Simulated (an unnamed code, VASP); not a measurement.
## ZnSe: VASP beside the unnamed code

The input INCAR:

```
SYSTEM = ZnSe
ALGO = Normal
EDIFF = 1E-7
ENCUT = 520
GGA = PS
ISIF = 2
ISMEAR = 0
LASPH = .TRUE.
LCHARG = .FALSE.
LREAL = .FALSE.
LWAVE = .FALSE.
NBANDS = 16
NELM = 100
PREC = Accurate
SIGMA = 0.02
```

KPOINTS

```
k-points
0
G
  8 8 8
  0 0 0
```

File POSCAR:

```
ZnSe
1.0
   -0.0566760000      2.9224129260      2.9224129260
    2.9224129260     -0.0566760000      2.9224129260
    2.9224129260      2.9224129260     -0.0566760000
Zn Se
1 1
Direct
   -0.0101868563     -0.0101868563     -0.0101868563
    0.7601868563      0.7601868563      0.7601868563
```

Input for the unnamed code:

```yaml
crystal:
  lattice:
    - [-0.056676, 2.922412926, 2.922412926]
    - [2.922412926, -0.056676, 2.922412926]
    - [2.922412926, 2.922412926, -0.056676]
  atoms:
    - { symbol: Zn, position: [-0.0101868563, -0.0101868563, -0.0101868563] }
    - { symbol: Se, position: [0.7601868563, 0.7601868563, 0.7601868563] }
basis:
  ecutwfc: 420
kpoints:
  mp_grid: { grid: [8, 8, 8] }
hamiltonian:
  xc: pbesol
scf:
  occupations: { method: gaussian, width: 0.02 }
output:
  forces: true
  stress: true
  eigenvalues: true
  populations: true
```

Alike in both runs: task single point; functional PBEsol; k mesh 8 × 8 × 8; occupations gaussian, width 0.02 eV; no spin polarisation.

```csv
,VASP,unnamed code
version,VASP 6.6.1,unnamed code
potentials or method,"VASP PAW PBE potentials, release 64 (Zn, Se), cutoff 520 eV","scalar-relativistic, plane waves, PAW"
valence electrons in the cell,18,28
```

|  | VASP | unnamed code | unnamed code less VASP |
| --- | --- | --- | --- |
| gap on the k mesh at the Fermi level (eV) | 0.69 | 0.69 | 0.000 |
| least direct gap on the mesh (eV) | 0.69 | 0.69 | 0.000 |
| pressure (GPa) | -4.7 | -4.9 | -0.16 |
| traceless stress, the component that is largest in VASP (GPa) | 2.62 | 2.56 | -0.062 |
| rms of the force components (eV/Å) | 0.808 | 0.794 | -0.0139 |

VASP's potentials were made for PBE, not for PBEsol. Atom by atom the forces differ by 0.014 eV/Å (rms over components). VASP's potentials hold 18 valence electrons a cell and the unnamed code's 28, so a difference there can come from the potentials and not from the codes.

Time and hardware:

|  | VASP | unnamed code |
| --- | --- | --- |
| wall time | not given | 7.6 s |
| run on | 1 core | 1 thread |
| processor | Intel Xeon 8259CL | not recorded |
| launch command | `mpirun -np 1 vasp_std > vasp.out` | `dft run input.yaml --threads 1 --pin off --max-ram 1331MiB --backend cpu --events-out ev --progress --plain --runs-dir out` |

Each time is that of a single run on a shared host, so it is rough. A time includes anything else that the run computed. The unnamed code was a development build.
